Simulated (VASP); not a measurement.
# HfH3 (P1) in VASP: notebook

Runs on HfH3. Level: r2SCAN. Tasks: single point.

All numbers are computed with VASP 6.6.1; they aren't measurements. Logs are shortened: lines on timing, memory, paths and dates and some standing lists are left out, and cuts for length are marked.

**1. The cell of the first run**

The typed cell holds 4 atoms: a = 3.712 Å, b = 3.708 Å, c = 3.725 Å, α = 131.16°, β = 132.43°, γ = 70.44°.

**2. Single point, r2SCAN**

File POSCAR:

```
HfH3
1.0
   -1.5362500000      1.4918500000      3.0323100000
    1.5263500000     -1.4972300000      3.0300400000
    1.5469200000      1.5078900000     -3.0350200000
Hf H
1 3
Direct
    0.0230400000      0.0166500000      0.0139900000
    0.8191000000      0.2168100000      0.5353800000
    0.3112249412      0.7143996690      0.5817464861
    0.5008700000      0.4713600000      0.9859600000
```

File INCAR.step1:

```
SYSTEM = HfH3
ALGO     = Normal         ! electronic algorithm
EDIFF    = 1E-4           ! SCF threshold, eV
ENCUT    = 520            ! plane-wave cutoff, eV
GGA      = PE             ! functional
ISMEAR   = 1              ! smearing method
LASPH    = .True.         ! aspherical terms in the spheres
LCHARG   = .False.        ! write CHGCAR
LREAL    = .False.        ! projectors in reciprocal space
LWAVE    = .True.         ! write WAVECAR
NBANDS   = 14             ! bands
NELM     = 60             ! most SCF steps
PREC     = Accurate       ! precision mode
SIGMA    = 0.1            ! smearing width, eV
```

File INCAR.step2:

```
SYSTEM = HfH3
ALGO     = Normal         ! electronic algorithm
EDIFF    = 1E-7           ! SCF threshold, eV
ENCUT    = 520            ! plane-wave cutoff, eV
ISIF     = 2              ! what is computed and relaxed
ISMEAR   = 1              ! smearing method
ISTART   = 1            
LASPH    = .True.         ! aspherical terms in the spheres
LCHARG   = .True.         ! write CHGCAR
LELF     = .True.         ! ELF
LMIXTAU  = .True.       
LREAL    = .False.        ! projectors in reciprocal space
LVHAR    = .True.       
LWAVE    = .False.        ! write WAVECAR
METAGGA  = R2SCAN         ! meta-GGA
NBANDS   = 14             ! bands
NELM     = 60             ! most SCF steps
PREC     = Accurate       ! precision mode
SIGMA    = 0.1            ! smearing width, eV
```

File KPOINTS:

```
k-points
0
Gamma
  6 6 7
  0 0 0
```

Potentials or basis: VASP PAW PBE potentials, release 64 (Hf_pv, H).

Run with:

```sh
> cat potpaw_PBE.64/Hf_pv/POTCAR potpaw_PBE.64/H/POTCAR > POTCAR
> cp INCAR.step1 INCAR
> mpirun -np 1 vasp_std > vasp.out
> cp INCAR.step2 INCAR
> mpirun -np 1 vasp_std > vasp.out
```

OUTCAR:

```text
SYSTEM = HfH3
   EDIFF = 1E-7
   ENCUT = 520
   ISIF = 2
   ISMEAR = 1
   ISTART = 1
   LASPH = .True.
   LREAL = .False.
   METAGGA = R2SCAN
   NELM = 60
   PREC = Accurate

 ion  position               nearest neighbor table
   1  0.023  0.017  0.014-   2 1.96   3 1.98   3 2.03   4 2.09   4 2.10   2 2.15   3 2.17   4 2.19
                             2 2.21   4 2.22   2 2.30
   2  0.819  0.217  0.535-   1 1.96   1 2.15   1 2.21   1 2.30
   3  0.311  0.714  0.582-   1 1.98   1 2.03   1 2.17
   4  0.501  0.471  0.986-   1 2.09   1 2.10   1 2.19   1 2.22

  LATTYP: Found a triclinic cell.
 ALAT       =     5.6544335152
 B/A-ratio  =     0.5305147178
 C/A-ratio  =     1.0721428512
 COS(alpha) =     0.0017966497
 COS(beta)  =     0.5383861349
 COS(gamma) =     0.7986448522

  Lattice vectors:

 A1 = (  -1.5575900000,  -4.5076300000,   3.0377300000)
 A2 = (  -0.0106700000,  -2.9997400000,   0.0027100000)
 A3 = (  -0.0099000000,  -0.0053800000,   6.0623500000)

Analysis of symmetry for initial positions (statically):
=====================================================================
 Subroutine PRICEL returns:
 Original cell was already a primitive cell.

 Routine SETGRP: Setting up the symmetry group for a
 triclinic supercell.

 Subroutine GETGRP returns: Found  1 space group operations
 (whereof  1 operations were pure point group operations)
 out of a pool of  2 trial point group operations.

The static configuration has the point symmetry C_1 .

Analysis of symmetry for dynamics (positions and initial velocities):
=====================================================================
 Subroutine PRICEL returns:
 Original cell was already a primitive cell.

 Routine SETGRP: Setting up the symmetry group for a
 triclinic supercell.

 Subroutine GETGRP returns: Found  1 space group operations
 (whereof  1 operations were pure point group operations)
 out of a pool of  2 trial point group operations.

The dynamic configuration has the point symmetry C_1 .

 Subroutine INISYM returns: Found  1 space group operations
 (whereof  1 operations are pure point group operations),
 and found     1 'primitive' translations

----------------------------------------------------------------------------------------

                                     Primitive cell

  volume of cell :      27.9440

  direct lattice vectors                    reciprocal lattice vectors
    -1.536250000  1.491850000  3.032310000    -0.000889065  0.333514673  0.165247059
     1.526350000 -1.497230000  3.030040000     0.325657968 -0.001008858  0.165483449
     1.546920000  1.507890000 -3.035020000     0.324235342  0.332209672  0.000824304

  length of vectors
     3.712220955  3.708447707  3.725324166     0.372208837  0.365292898  0.464211701

  position of ions in fractional coordinates (direct lattice)
     0.023040000  0.016650000  0.013990000
     0.819100000  0.216810000  0.535380000
     0.311224941  0.714399669  0.581746486
     0.500870000  0.471360000  0.985960000

  ion indices of the primitive-cell ions
   primitive index   ion index
                 1           1
                 2           2
                 3           3
                 4           4

----------------------------------------------------------------------------------------

 KPOINTS: k-points

Automatic generation of k-mesh.
 Grid dimensions read from file:
 generate k-points for:    6    6    7

 Generating k-lattice:

  Cartesian coordinates                     Fractional coordinates (reciprocal lattice)
    -0.000148177  0.055585779  0.027541176     0.166666667  0.000000000  0.000000000
     0.054276328 -0.000168143  0.027580575     0.000000000  0.166666667  0.000000000
     0.046319335  0.047458525  0.000117758    -0.000000000  0.000000000  0.142857143

  Length of vectors
     0.062034806  0.060882150  0.066315957

  Shift w.r.t. Gamma in fractional coordinates (k-lattice)
     0.000000000  0.000000000  0.000000000

 Subroutine IBZKPT returns following result:
 ===========================================

 Found    128 irreducible k-points:

 Following reciprocal coordinates:
            Coordinates               Weight
  0.000000  0.000000  0.000000      1.000000
  0.166667 -0.000000  0.000000      2.000000
  0.333333 -0.000000  0.000000      2.000000
  0.500000  0.000000  0.000000      1.000000
  0.000000  0.166667  0.000000      2.000000
  0.166667  0.166667  0.000000      2.000000
[... 16 lines left out ...]
  0.333333 -0.000000  0.142857      2.000000
  0.500000 -0.000000  0.142857      2.000000
 [... further k-points ...]
   k-points           NKPTS =    128   k-points in BZ     NKDIM =    128   number of bands    NBANDS=     14
   number of dos      NEDOS =    301   number of ions     NIONS =      4
   total plane-waves  NPLWV =  21952
   dimension x,y,z NGX =    28 NGY =   28 NGZ =   28
   dimension x,y,z NGXF=    56 NGYF=   56 NGZF=   56
   ions per type =               1   3
   NGX,Y,Z   is equivalent  to a cutoff of  12.54, 12.55, 12.50 a.u.
   NGXF,Y,Z  is equivalent  to a cutoff of  25.08, 25.10, 24.99 a.u.
 SYSTEM =  HfH3
   PREC   = accura    normal or accurate (medium, high low for compatibility)
   ISTART =      1    job   : 0-new  1-cont  2-samecut
   ICHARG =      0    charge: 1-file 2-atom 10-const
   ISPIN  =      1    spin polarized calculation?
   LNONCOLLINEAR =      F non collinear calculations
   LSORBIT =      F    spin-orbit coupling
   LASPH  =      T    aspherical Exc in radial PAW
   ENCUT  =  520.0 eV  38.22 Ry    6.18 a.u.   6.90  6.90  6.93*2*pi/ulx,y,z
   NELM   =     60;   NELMIN=  2; NELMDL=  0     # of ELM steps
   EDIFF  = 0.1E-06   stopping-criterion for ELM
   LREAL  =      F    real-space projection
   EDIFFG = 0.1E-05   stopping-criterion for IOM
   NSW    =      0    number of steps for IOM
   IBRION =     -1    ionic relax: 0-MD 1-quasi-New 2-CG
   NFREE  =      0    steps in history (QN), initial steepest desc. (CG)
   ISIF   =      2    stress and relaxation
   ISYM   =      2    0-nonsym 1-usesym 2-fastsym
   POTIM  = 0.5000    time-step for ionic-motion
   TEBEG  =    0.0;   TEEND  =   0.0 temperature during run
   PSTRESS=    0.0 pullay stress
   NELECT =      13.0000    total number of electrons
   NUPDOWN=      -1.0000    fix difference up-down
   EMIN   =  10.00;   EMAX   =-10.00  energy-range for DOS
   EFERMI =   0.00;   METHOD = LEGACY
   ISMEAR =     1;   SIGMA  =   0.10  broadening in eV -4-tet -1-fermi 0-gaus
   EFERMI_NEDOS =   21; number of points for ismear=-14 and -15
   IALGO  =     38    algorithm
   IMIX   =      4    mixing-type and parameters
     AMIX     =   0.40;   BMIX     =  1.00
     AMIX_MAG =   1.60;   BMIX_MAG =  1.00
  volume/ion in A,a.u.               =       6.99        47.14
  Fermi-wavevector in a.u.,A,eV,Ry     =   1.268508  2.397132 21.893296  1.609112
  Thomas-Fermi vector in A             =   2.401599
   LORBIT       =      0    0 simple, 1 ext, 2 COOP (PROOUT), +10 PAW based schemes
   METAGGA = R2SCAN    functional components
   LHFCALC =     F    Hartree Fock is set to
   AEXX    =    0.0000 exact exchange contribution
   IVDW    =     0    specifies the selected vdW correction
   LEPSILON=     F    determine dielectric tensor
   LRPA    =     F    only Hartree local field effects (RPA)
 non-spin polarized calculation
 Methfessel and Paxton  Order N= 1 SIGMA  =   0.10
  energy-cutoff  :      520.00
  volume of cell :       27.94
 maximum number of plane-waves:       767
   NGX = 13   NGY = 13   NGZ = 13

 number of electron      13.0000000 magnetization

 Free energy of the ion-electron system (eV)
  ---------------------------------------------------
  ext. energy  EPLUGINS =         0.00000000
  ---------------------------------------------------
  free energy    TOTEN  =       -56.31369367 eV

  energy without entropy =      -56.31287596  energy(sigma->0) =      -56.31342110

 E-fermi :   6.0371     XC(G=0): -12.2717

 val. band max:        6.0261539505   @ k =   0.3333   0.1667   0.2857
 cond. band min:       6.0382240687   @ k =  -0.3333   0.5000   0.1429
 fundamental gap:      0.0120701183
 Fermi energy:         6.0371215301

 k-point     1 :       0.0000    0.0000    0.0000
  band No.  band energies     occupation
      1     -27.0424      2.00000
      2     -26.6412      2.00000
      3     -26.5576      2.00000
      4      -7.1261      2.00000
      5       1.7679      2.00000
      6       2.9527      2.00000
      7       4.9299      2.00000
      8       6.8417     -0.00000
      9       8.2280      0.00000
     10      10.4592      0.00000
     11      11.3596      0.00000
     12      14.3870      0.00000
     13      16.7353      0.00000
     14      18.7406      0.00000

 k-point     2 :       0.1667   -0.0000    0.0000
  band No.  band energies     occupation
      1     -27.0550      2.00000
      2     -26.7743      2.00000
      3     -26.6260      2.00000
      4      -6.3629      2.00000
      5       1.6789      2.00000
      6       2.3989      2.00000
      7       4.6519      2.00000
      8       7.1180     -0.00000
      9       9.1576      0.00000
     10       9.3186      0.00000
     11      11.0023      0.00000
     12      15.3293      0.00000
     13      16.7351      0.00000
     14      17.6615      0.00000

 k-point     3 :       0.3333   -0.0000    0.0000
  band No.  band energies     occupation
      1     -27.2035      2.00000
      2     -27.0556      2.00000
      3     -26.6000      2.00000
      4      -4.4502      2.00000
      5      -0.0567      2.00000
      6       2.4560      2.00000
      7       4.8788      2.00000
      8       7.2645     -0.00000
      9       8.5526      0.00000
     10       9.5766      0.00000
     11      11.2527      0.00000
     12      14.9419      0.00000
     13      16.7347      0.00000
     14      18.6005      0.00000
[... 324 lines left out ...]
 k-point    23 :       0.3333   -0.0000    0.1429
  band No.  band energies     occupation
      1     -27.3600      2.00000
      2     -27.0596      2.00000
      3     -26.7073      2.00000
      4      -2.5800      2.00000
      5      -1.4304      2.00000
      6       1.8111      2.00000
      7       4.6989      2.00000
      8       8.0957      0.00000
      9       8.5266      0.00000
     10       9.6674      0.00000
     11      12.8591      0.00000
     12      14.5176      0.00000
     13      16.5693      0.00000
     14      16.7368      0.00000

 k-point    24 :       0.5000   -0.0000    0.1429
  band No.  band energies     occupation
      1     -27.2378      2.00000
      2     -27.0705      2.00000
      3     -26.7227      2.00000
      4      -3.4629      2.00000
      5      -0.4866      2.00000
      6       1.5622      2.00000
      7       5.1418      2.00000
      8       7.7328     -0.00000
      9       8.8554      0.00000
     10       9.4917      0.00000
     11      12.3179      0.00000
     12      13.9859      0.00000
     13      16.7341      0.00000
     14      17.6243      0.00000

 [... further k-points ...]

------------------------ aborting loop because EDIFF is reached ----------------------------------------

  FORCE on cell =-STRESS in cart. coord.  units (eV):
  Direction    XX          YY          ZZ          XY          YZ          ZX
  --------------------------------------------------------------------------------------
  -------------------------------------------------------------------------------------
  Total       -0.1855786      1.3320740      0.1466888     -0.0186513     -0.3916904      0.3886487
  in kB      -10.6402044     76.3748641      8.4104472     -1.0693757    -22.4576861     22.2832877
  external PRESSURE =      24.7150357 kB  Pullay stress =       0.0000000 kB

 VOLUME and BASIS-vectors are now :
 -----------------------------------------------------------------------------
  energy-cutoff  :      520.00
  volume of cell :       27.94
      direct lattice vectors                 reciprocal lattice vectors
    -1.536250000  1.491850000  3.032310000    -0.000889065  0.333514673  0.165247059
     1.526350000 -1.497230000  3.030040000     0.325657968 -0.001008858  0.165483449
     1.546920000  1.507890000 -3.035020000     0.324235342  0.332209672  0.000824304

 POSITION                                       TOTAL-FORCE (eV/Angst)
 -----------------------------------------------------------------------------------
      0.01166      0.03054      0.07785        -0.406317      0.788881     -0.998753
     -0.09922      1.70465      1.51582         0.300748     -0.657498      0.242086
      1.51222      0.27189      1.34278         0.014224     -0.535645      0.727029
      1.47520      1.52821     -0.04538         0.091346      0.404262      0.029638
 -----------------------------------------------------------------------------------
    total drift:                                0.000041     -0.000056     -0.000013

  FREE ENERGIE OF THE ION-ELECTRON SYSTEM (eV)
  ---------------------------------------------------
  free  energy   TOTEN  =       -56.3136936677 eV

  energy  without entropy=      -56.3128759585  energy(sigma->0) =      -56.31342110
```

Run time: 2 min. Hardware: 1 thread of Intel Xeon 6975P-C (Granite Rapids), shared host; peak memory 0.2 GiB.

Results:

- Free energy: -56.3137 eV
- Pressure: 2.5 GPa
- Largest force: 1.336 eV/Å
- Band gap on the k mesh: zero (an odd number of electrons rules out a gap without spin polarisation)

Forces in eV/Å, atoms in the order of the input:
```
Hf  -0.406  0.789 -0.999
H    0.301 -0.657  0.242
H    0.014 -0.536  0.727
H    0.091  0.404  0.030
```

Stress tensor (GPa, compression positive):
```
-1.06 -0.11  2.23
-0.11  7.64 -2.25
 2.23 -2.25  0.84
```

Caveat: the PAW data sets were made with another functional, which shifts forces and pressure a little; spin-orbit coupling is left out, which moves the levels of the heavy elements.

**3. Single point, r2SCAN**

Changes to POSCAR since step 2:

```diff
@@ -10,3 +10,3 @@
     0.8191000000      0.2168100000      0.5353800000
-    0.3112249412      0.7143996690      0.5817464861
+    0.3046150588      0.7077803310      0.5817135139
     0.5008700000      0.4713600000      0.9859600000
```

File INCAR.step1:

```
SYSTEM = HfH3
ALGO = Normal ; EDIFF = 1E-4
ENCUT = 520 ; GGA = PE
ISMEAR = 1 ; LASPH = .True.
LCHARG = .False. ; LREAL = .False.
LWAVE = .True. ; NBANDS = 14
NELM = 100 ; PREC = Accurate
SIGMA = 0.1
```

File INCAR.step2:

```
SYSTEM = HfH3
ALGO = Normal ; EDIFF = 1E-7
ENCUT = 520 ; ISIF = 2
ISMEAR = 1 ; ISTART = 1
LASPH = .True. ; LCHARG = .True.
LELF = .True. ; LMIXTAU = .True.
LREAL = .False. ; LVHAR = .True.
LWAVE = .False. ; METAGGA = R2SCAN
NBANDS = 14 ; NELM = 100
PREC = Accurate ; SIGMA = 0.1
```

KPOINTS is that of step 2.

Potentials or basis: VASP PAW PBE potentials, release 64 (Hf_pv, H).

Run with:

```sh
> cat potpaw_PBE.64/Hf_pv/POTCAR potpaw_PBE.64/H/POTCAR > POTCAR
> cp INCAR.step1 INCAR
> mpirun -np 1 vasp_std > vasp.out
> cp INCAR.step2 INCAR
> mpirun -np 1 vasp_std > vasp.out
```

Run time: 1.8 min. Hardware: 1 thread of Intel Xeon 6975P-C (Granite Rapids), shared host; peak memory 0.19 GiB.

The run converged. Its results:

```yaml
Free_energy: -56.2815 eV
Pressure: 3.0 GPa
Largest_force: 1.404 eV/Å
Band_gap_on_the_k_mesh: zero (an odd number of electrons rules out a gap without spin polarisation)
```

Forces in eV/Å, atoms in the order of the input:
```
Hf  -0.425  0.745 -1.112
H    0.304 -0.658  0.248
H    0.035 -0.507  0.878
H    0.086  0.420 -0.014
```

Stress tensor (GPa, compression positive):
```
-0.31 -0.07  2.14
-0.07  8.02 -2.60
 2.14 -2.60  1.33
```

Levels at points of the mesh, in eV from the Fermi level:
| k point | band 4 | band 5 | band 6 | band 7 | band 8 | band 9 | band 10 | band 11 |
| --- | --- | --- | --- | --- | --- | --- | --- | --- |
| (0.00, 0.00, 0.00) | -13.15 | -4.22 | -3.20 | -0.98 | 0.81 | 2.21 | 4.43 | 5.26 |
| (0.50, 0.00, 0.00) | -8.71 | -7.57 | -3.67 | -1.15 | 0.79 | 2.75 | 3.08 | 7.24 |
| (0.00, 0.50, 0.00) | -9.04 | -7.74 | -2.73 | -1.86 | 1.15 | 2.81 | 3.45 | 6.71 |
| (0.50, 0.50, 0.00) | -8.51 | -7.60 | -4.98 | 1.27 | 1.45 | 3.51 | 5.09 | 6.41 |

Caveat: the cell stands under pressure; the PAW data sets were made with another functional, which shifts forces and pressure a little; spin-orbit coupling is left out, which moves the levels of the heavy elements.
